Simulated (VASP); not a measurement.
# P in VASP: notebook, part 2 of 2

VASP 6.6.1. Earlier steps stand in the parts before.

## 4. Single point, r2SCAN (biaxial strain in the a-b plane: +1.5 %)

POSCAR reads:

```
P
1.0
    3.3398423145      0.0000000000      0.0000000000
    0.0000000000     35.3814795550      0.0000000000
    0.0000000000      0.0000000000      4.5944028791
P
4
Direct
    0.0000000000      0.9701265427      0.5914832093
    0.0000000000      0.0298734573      0.4085167907
    0.5000000000      0.0298734573      0.0914832093
    0.5000000000      0.9701265427      0.9085167907
```

INCAR.step1 reads:

```
PREC = Accurate
ENCUT = 520
ISMEAR = 0
SIGMA = 0.02
LREAL = F
LASPH = T
NELM = 60
NBANDS = 18
GGA = PE
ALGO = Normal
EDIFF = 1E-4
LWAVE = T
LCHARG = F
```

INCAR.step2 reads:

```
PREC = Accurate
ENCUT = 520
EDIFF = 1E-7
ISMEAR = 0
SIGMA = 0.02
LREAL = F
LASPH = T
NELM = 60
ALGO = Normal
ISIF = 2
LWAVE = F
LCHARG = F
METAGGA = R2SCAN
LMIXTAU = T
NBANDS = 18
ISTART = 1
```

KPOINTS reads:

```
Automatic mesh
0
Gamma
  8 1 6
```

Potentials or basis: VASP PAW PBE potentials, release 64 (P).

On the command line:

```
$ cat potpaw_PBE.64/P/POTCAR > POTCAR
$ cp INCAR.step1 INCAR
$ mpirun -np 1 vasp_std > vasp.out
$ cp INCAR.step2 INCAR
$ mpirun -np 1 vasp_std > vasp.out
```

OUTCAR:

```text
PREC = Accurate
   ENCUT = 520
   EDIFF = 1E-7
   ISMEAR = 0
   LREAL = F
   LASPH = T
   NELM = 60
   ISIF = 2
   METAGGA = R2SCAN
   ISTART = 1

 ion  position               nearest neighbor table
   1  0.000  0.970  0.591-   4 2.22   4 2.22   2 2.27
   2  0.000  0.030  0.409-   3 2.22   3 2.22   1 2.27
   3  0.500  0.030  0.091-   2 2.22   2 2.22   4 2.27
   4  0.500  0.970  0.909-   1 2.22   1 2.22   3 2.27

  LATTYP: Found a simple orthorhombic cell.
 ALAT       =     3.3398423145
[... 613 lines left out ...]

  FORCE on cell =-STRESS in cart. coord.  units (eV):
  Direction    XX          YY          ZZ          XY          YZ          ZX
  --------------------------------------------------------------------------------------
  -------------------------------------------------------------------------------------
  Total       -1.7955500     -1.2181239     -0.3389780      0.0000000      0.0000000      0.0000000
  in kB       -5.2987943     -3.5947692     -1.0003480      0.0000000      0.0000000      0.0000000
  external PRESSURE =      -3.2979705 kB  Pullay stress =       0.0000000 kB

 VOLUME and BASIS-vectors are now :
 -----------------------------------------------------------------------------
  energy-cutoff  :      520.00
  volume of cell :      542.91
      direct lattice vectors                 reciprocal lattice vectors
     3.339842314  0.000000000  0.000000000     0.299415333  0.000000000  0.000000000
     0.000000000 35.381479555  0.000000000     0.000000000  0.028263374  0.000000000
     0.000000000  0.000000000  4.594402879     0.000000000  0.000000000  0.217656141

 POSITION                                       TOTAL-FORCE (eV/Angst)
 -----------------------------------------------------------------------------------
      0.00000     34.32451      2.71751        -0.000000      0.283975     -0.042453
      0.00000      1.05697      1.87689         0.000000     -0.283975      0.042453
      1.66992      1.05697      0.42031         0.000000     -0.283975     -0.042453
      1.66992     34.32451      4.17409         0.000000      0.283975      0.042453
 -----------------------------------------------------------------------------------
    total drift:                                0.000000      0.000000      0.000000

  FREE ENERGIE OF THE ION-ELECTRON SYSTEM (eV)
  ---------------------------------------------------
  free  energy   TOTEN  =       -35.7653380300 eV

  energy  without entropy=      -35.7653380300  energy(sigma->0) =      -35.76533803
```

OUTCAR.step1:

```text
PREC = Accurate
   ENCUT = 520
   ISMEAR = 0
   LREAL = F
[... 646 lines left out ...]
      0.00000     34.32451      2.71751         0.000000      0.126402     -0.292445
      0.00000      1.05697      1.87689        -0.000000     -0.126402      0.292445
      1.66992      1.05697      0.42031        -0.000000     -0.126402     -0.292445
      1.66992     34.32451      4.17409         0.000000      0.126402      0.292445
 -----------------------------------------------------------------------------------
    total drift:                               -0.000000      0.000000      0.000000

  FREE ENERGIE OF THE ION-ELECTRON SYSTEM (eV)
  ---------------------------------------------------
  free  energy   TOTEN  =       -21.4540095877 eV

  energy  without entropy=      -21.4540095877  energy(sigma->0) =      -21.45400959
```

OSZICAR.step1:

```text
N       E                     dE             d eps       ncg     rms          rms(c)
DAV:   1     0.138300565420E+03    0.13830E+03   -0.54410E+03   720   0.715E+02
DAV:   2    -0.287845658181E+01   -0.14118E+03   -0.13154E+03  1180   0.129E+02
DAV:   3    -0.212393709692E+02   -0.18361E+02   -0.18273E+02   986   0.567E+01
DAV:   4    -0.216306932297E+02   -0.39132E+00   -0.39026E+00   994   0.108E+01
DAV:   5    -0.216428198913E+02   -0.12127E-01   -0.12112E-01  1094   0.183E+00    0.101E+01
DAV:   6    -0.215159485577E+02    0.12687E+00   -0.69156E-02   926   0.128E+00    0.598E+00
DAV:   7    -0.214542545084E+02    0.61694E-01   -0.12835E-01   938   0.176E+00    0.270E-01
DAV:   8    -0.214538470662E+02    0.40744E-03   -0.87726E-03   930   0.516E-01    0.127E-01
DAV:   9    -0.214537303705E+02    0.11670E-03   -0.45659E-04  1124   0.120E-01    0.112E-01
DAV:  10    -0.214535582660E+02    0.17210E-03   -0.13451E-04   758   0.554E-02    0.788E-02
DAV:  11    -0.214534085357E+02    0.14973E-03   -0.14724E-04   810   0.543E-02    0.205E-02
DAV:  12    -0.214536676057E+02   -0.25907E-03   -0.16386E-04   698   0.479E-02    0.249E-02
DAV:  13    -0.214537860242E+02   -0.11842E-03   -0.20335E-05   684   0.204E-02    0.207E-02
DAV:  14    -0.214539343127E+02   -0.14829E-03   -0.96398E-06   692   0.172E-02    0.118E-02
DAV:  15    -0.214540095877E+02   -0.75275E-04   -0.35829E-06   702   0.907E-03
   1 F= -.21454010E+02 E0= -.21454010E+02  d E =-.516582E-14
```

It took 15 min on 1 thread of Intel Xeon 6975P-C (Granite Rapids), shared host; peak memory 0.75 GiB.

Results:

* Free energy: -35.7653 eV
* Largest force: 0.287 eV/Å
* Band gap on the k mesh: 1.00 eV

Forces in eV/Å, atoms in the order of the input:
```
P    0.000  0.284 -0.042
P    0.000 -0.284  0.042
P    0.000 -0.284 -0.042
P    0.000  0.284  0.042
```

Caveat: the cell differs from its parent crystal (biaxial strain in the a-b plane: +1.5 %); there is no dipole correction, which matters where the two faces differ; the PAW data sets were made with another functional, which shifts forces and pressure a little.

## 5. Single point, r2SCAN

This run uses another cell than the first one.

POSCAR reads:

```
P
1.0
    3.3398423145      0.0000000000      0.0000000000
    0.0000000000     35.3814795550      0.0000000000
    0.0000000000      0.0000000000      4.5946092061
P
4
Direct
    0.0000000000      0.9705424851      0.5908796571
    0.0000000000      0.0294575149      0.4091203429
    0.5000000000      0.0294575149      0.0908796571
    0.5000000000      0.9705424851      0.9091203429
```

INCAR.step1 reads:

```
  ALGO = Normal
  EDIFF = 1E-4
  ENCUT = 520
  GGA = PE
  ISMEAR = 0
  LASPH = T
  LCHARG = F
  LREAL = F
  LWAVE = T
  NBANDS = 18
  NELM = 80
  PREC = Accurate
  SIGMA = 0.02
```

INCAR.step2 reads:

```
  ALGO = Normal
  EDIFF = 1E-6
  ENCUT = 520
  ISIF = 2
  ISMEAR = 0
  ISTART = 1
  LASPH = T
  LCHARG = F
  LMIXTAU = T
  LREAL = F
  LWAVE = F
  METAGGA = R2SCAN
  NBANDS = 18
  NELM = 80
  PREC = Accurate
  SIGMA = 0.02
```

KPOINTS reads:

```
k-points
0
Gamma
  8 1 6
```

Potentials or basis: VASP PAW PBE potentials, release 64 (P).

On the command line:

```
$ cat potpaw_PBE.64/P/POTCAR > POTCAR
$ cp INCAR.step1 INCAR
$ mpirun -np 1 vasp_std > vasp.out
$ cp INCAR.step2 INCAR
$ mpirun -np 1 vasp_std > vasp.out
```

OUTCAR:

```text
EDIFF = 1E-6
   ENCUT = 520
   ISIF = 2
   ISMEAR = 0
   ISTART = 1
   LASPH = T
   LREAL = F
   METAGGA = R2SCAN
   NELM = 80
   PREC = Accurate

 ion  position               nearest neighbor table
   1  0.000  0.971  0.591-   4 2.22   4 2.22   2 2.25
   2  0.000  0.029  0.409-   3 2.22   3 2.22   1 2.25
   3  0.500  0.029  0.091-   2 2.22   2 2.22   4 2.25
   4  0.500  0.971  0.909-   1 2.22   1 2.22   3 2.25

  LATTYP: Found a simple orthorhombic cell.
 ALAT       =     3.3398423145
[... 614 lines left out ...]
  FORCE on cell =-STRESS in cart. coord.  units (eV):
  Direction    XX          YY          ZZ          XY          YZ          ZX
  --------------------------------------------------------------------------------------
  -------------------------------------------------------------------------------------
  Total       -1.7602308     -0.2729850     -0.3686082      0.0000000      0.0000000      0.0000000
  in kB       -5.1943315     -0.8055618     -1.0877397      0.0000000      0.0000000      0.0000000
  external PRESSURE =      -2.3625444 kB  Pullay stress =       0.0000000 kB

 VOLUME and BASIS-vectors are now :
 -----------------------------------------------------------------------------
  energy-cutoff  :      520.00
  volume of cell :      542.94
      direct lattice vectors                 reciprocal lattice vectors
     3.339842314  0.000000000  0.000000000     0.299415333  0.000000000  0.000000000
     0.000000000 35.381479555  0.000000000     0.000000000  0.028263374  0.000000000
     0.000000000  0.000000000  4.594609206     0.000000000  0.000000000  0.217646367

 POSITION                                       TOTAL-FORCE (eV/Angst)
 -----------------------------------------------------------------------------------
      0.00000     34.33923      2.71486         0.000000      0.060630      0.070461
      0.00000      1.04225      1.87975         0.000000     -0.060630     -0.070461
      1.66992      1.04225      0.41756         0.000000     -0.060630      0.070461
      1.66992     34.33923      4.17705        -0.000000      0.060630     -0.070461
 -----------------------------------------------------------------------------------
    total drift:                               -0.000000      0.000000     -0.000000

  FREE ENERGIE OF THE ION-ELECTRON SYSTEM (eV)
  ---------------------------------------------------
  free  energy   TOTEN  =       -35.7754839662 eV

  energy  without entropy=      -35.7754839662  energy(sigma->0) =      -35.77548397
```

OUTCAR.step1:

```text
EDIFF = 1E-4
   ENCUT = 520
   GGA = PE
   ISMEAR = 0
[... 646 lines left out ...]
      0.00000     34.33923      2.71486         0.000000     -0.099910     -0.176923
      0.00000      1.04225      1.87975         0.000000      0.099910      0.176923
      1.66992      1.04225      0.41756         0.000000      0.099910     -0.176923
      1.66992     34.33923      4.17705        -0.000000     -0.099910      0.176923
 -----------------------------------------------------------------------------------
    total drift:                               -0.000000      0.000000     -0.000000

  FREE ENERGIE OF THE ION-ELECTRON SYSTEM (eV)
  ---------------------------------------------------
  free  energy   TOTEN  =       -21.4575765157 eV

  energy  without entropy=      -21.4575765157  energy(sigma->0) =      -21.45757652
```

OSZICAR.step1:

```text
N       E                     dE             d eps       ncg     rms          rms(c)
DAV:   1     0.136280221099E+03    0.13628E+03   -0.54605E+03   720   0.714E+02
DAV:   2    -0.298669358752E+01   -0.13927E+03   -0.12875E+03  1162   0.131E+02
DAV:   3    -0.212552402679E+02   -0.18269E+02   -0.18185E+02   978   0.566E+01
DAV:   4    -0.216403366360E+02   -0.38510E+00   -0.38362E+00   978   0.107E+01
DAV:   5    -0.216519769665E+02   -0.11640E-01   -0.11633E-01  1082   0.182E+00    0.103E+01
DAV:   6    -0.215209091421E+02    0.13107E+00   -0.70964E-02   958   0.130E+00    0.607E+00
DAV:   7    -0.214577480834E+02    0.63161E-01   -0.13233E-01   928   0.179E+00    0.278E-01
DAV:   8    -0.214573881998E+02    0.35988E-03   -0.89959E-03   938   0.521E-01    0.120E-01
DAV:   9    -0.214572737059E+02    0.11449E-03   -0.46075E-04  1146   0.119E-01    0.115E-01
DAV:  10    -0.214571244807E+02    0.14923E-03   -0.12764E-04   788   0.531E-02    0.838E-02
DAV:  11    -0.214569818825E+02    0.14260E-03   -0.15128E-04   822   0.543E-02    0.224E-02
DAV:  12    -0.214572203459E+02   -0.23846E-03   -0.12230E-04   664   0.421E-02    0.262E-02
DAV:  13    -0.214573682904E+02   -0.14794E-03   -0.33104E-05   706   0.233E-02    0.231E-02
DAV:  14    -0.214575071109E+02   -0.13882E-03   -0.10594E-05   704   0.169E-02    0.134E-02
DAV:  15    -0.214575765157E+02   -0.69405E-04   -0.31195E-06   662   0.908E-03
   1 F= -.21457577E+02 E0= -.21457577E+02  d E =-.161406E-16
```

It took 12 min on 1 thread of Intel Xeon 6975P-C (Granite Rapids), shared host; peak memory 0.74 GiB.

What came out:

- Free energy: -35.7755 eV
- Largest force: 0.093 eV/Å
- Band gap on the k mesh: 1.17 eV

Forces on the atoms (eV/Å):
```
P    0.000  0.061  0.070
P    0.000 -0.061 -0.070
P    0.000 -0.061  0.070
P    0.000  0.061 -0.070
```

Levels at points of the mesh, in eV from the valence-band top:
```csv
k point,band 6,band 7,band 8,band 9,band 10,band 11,band 12,band 13,band 14,band 15
"(0.00, 0.00, 0.00)",-4.67,-3.85,-2.15,-1.65,0.00,1.17,1.63,2.69,3.38,4.92
"(0.50, 0.00, 0.00)",-5.26,-2.88,-2.88,-2.04,-2.04,1.52,1.52,2.50,2.50,4.08
"(0.00, 0.00, 0.50)",-3.02,-3.00,-3.00,-1.40,-1.40,2.16,2.16,3.77,3.77,4.08
"(0.50, 0.00, 0.50)",-5.24,-4.75,-4.75,-1.19,-1.19,2.63,2.63,4.17,4.17,5.77
```

Caveat: there is no dipole correction, which matters where the two faces differ; the PAW data sets were made with another functional, which shifts forces and pressure a little.

## 6. Single point, r2SCAN (biaxial strain in the a-b plane: +3.0 %, then relaxed in part)

POSCAR reads:

```
P
1.0
    3.3891995901      0.0000000000      0.0000000000
    0.0000000000     35.9043585632      0.0000000000
    0.0000000000      0.0000000000      4.5433869043
P
4
Direct
    0.0000000000      0.9709220311      0.5898719310
    0.0000000000      0.0290779689      0.4101280690
    0.5000000000      0.0290779689      0.0898719310
    0.5000000000      0.9709220311      0.9101280690
```

INCAR.step1 reads:

```
PREC = Accurate
ENCUT = 520
ISMEAR = 0
SIGMA = 0.02
LREAL = F
LASPH = T
NELM = 80
NBANDS = 18
GGA = PE
ALGO = Normal
EDIFF = 1E-4
LWAVE = T
LCHARG = F
```

INCAR.step2 reads:

```
PREC = Accurate
ENCUT = 520
EDIFF = 1E-6
ISMEAR = 0
SIGMA = 0.02
LREAL = F
LASPH = T
NELM = 80
ALGO = Normal
ISIF = 2
LWAVE = F
LCHARG = T
METAGGA = R2SCAN
LMIXTAU = T
LELF = T
LVHAR = T
NBANDS = 18
ISTART = 1
```

KPOINTS reads:

```
Automatic mesh
0
Gamma
  8 1 6
```

Potentials or basis: VASP PAW PBE potentials, release 64 (P).

On the command line:

```
$ cat potpaw_PBE.64/P/POTCAR > POTCAR
$ cp INCAR.step1 INCAR
$ mpirun -np 1 vasp_std > vasp.out
$ cp INCAR.step2 INCAR
$ mpirun -np 1 vasp_std > vasp.out
```

Wall time 11 min (1 thread of Intel Xeon 6975P-C (Granite Rapids), shared host); peak memory 0.73 GiB.

The run converged. Its results:

- Free energy: -35.7427 eV
- Largest force: 0.090 eV/Å
- Band gap on the k mesh: 1.21 eV

Forces on the atoms (eV/Å):
```
P    0.000  0.064  0.064
P    0.000 -0.064 -0.064
P    0.000 -0.064  0.064
P    0.000  0.064 -0.064
```

Levels at points of the mesh, in eV from the valence-band top:
```csv
k point,band 7,band 8,band 9,band 10,band 11,band 12,band 13,band 14
"(0.00, 0.00, 0.00)",-4.05,-2.30,-1.61,0.00,1.21,1.42,2.44,3.26
"(0.50, 0.00, 0.00)",-2.87,-2.87,-2.06,-2.06,1.59,1.59,2.49,2.49
"(0.00, 0.00, 0.50)",-3.01,-3.01,-1.37,-1.37,1.95,1.95,3.57,3.57
"(0.50, 0.00, 0.50)",-4.81,-4.81,-1.23,-1.23,2.65,2.65,4.30,4.30
```

Caveat: the cell differs from its parent crystal (biaxial strain in the a-b plane: +3.0 %, then relaxed in part); there is no dipole correction, which matters where the two faces differ; the PAW data sets were made with another functional, which shifts forces and pressure a little.

## 7. Overview

```tsv
cell	gap on the mesh (eV)	largest force (eV/Å)
a = 3.283, b = 34.728, c = 4.706 Å, 4 atoms, atomic positions A	1.17	0.10
a = 3.340, b = 35.381, c = 4.595 Å, 4 atoms, atomic positions B	1.17	0.09
a = 3.340, b = 35.381, c = 4.594 Å, 4 atoms, atomic positions C	1.00	0.29
a = 3.389, b = 35.904, c = 4.543 Å, 4 atoms, atomic positions D	1.21	0.09
```

Alike in all rows: task single point; level r2SCAN; potentials or basis VASP PAW PBE potentials, release 64 (P); no spin polarisation; k mesh 8 × 1 × 6; cutoff (eV) 520; smearing gaussian 0.02 eV.

Caveats: there is no dipole correction, which matters where the two faces differ; the PAW data sets were made with another functional, which shifts forces and pressure a little.

Total energies depend on the potentials used, so only differences within one code and one set of settings carry meaning.
